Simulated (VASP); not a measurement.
Write the native input for VASP 6.6.1 that does the following.

```yaml
Task: electric field gradients
Functional: PBE
Potentials_or_basis: VASP PAW PBE potentials, release 64 (Sb)
Cutoff: 520 eV
k_mesh: 13 × 13 × 13
Occupations: fermi-dirac, width 0.05 eV
Spin: no spin polarisation
Dipole_correction: no
Further_INCAR_settings: ALGO = Normal; EDIFF = 1e-08; NBANDS = 8
```

The structure of Sb lies in POSCAR:

```
Sb
1.0
    3.1071589737      0.0000000000      0.0000000000
    0.0000000000      3.1071589737      0.0000000000
    0.0000000000      0.0000000000      3.1071589737
Sb
1
Direct
    0.0000000000      0.0000000000      0.0000000000
```

One way to write it, as run:

INCAR

```
SYSTEM = Sb
ALGO = Normal ; EDIFF = 1E-8
ENCUT = 520 ; GGA = PE
ISIF = 2 ; ISMEAR = -1
LASPH = .TRUE. ; LCHARG = .FALSE.
LEFG = .TRUE. ; LREAL = .FALSE.
LWAVE = .FALSE. ; NBANDS = 8
NELM = 60 ; PREC = Accurate
SIGMA = 0.05
```

KPOINTS

```
k-points
0
G
  13 13 13
  0 0 0
```

Potentials or basis: VASP PAW PBE potentials, release 64 (Sb).

Command:

```sh
$ cat potpaw_PBE.64/Sb/POTCAR > POTCAR
$ mpirun -np 1 vasp_std > vasp.out
```

It gave:

The pressure is 0.0 GPa.

Caveat: without QUAD_EFG the Cq values of the log hold for a quadrupole moment of 1 mb, not for the nuclei.

Run time: 4.8 s on 1 thread of Intel(R) Xeon(R) 6975P-C (Granite Rapids) (shared host), peak memory 0.14 GiB.
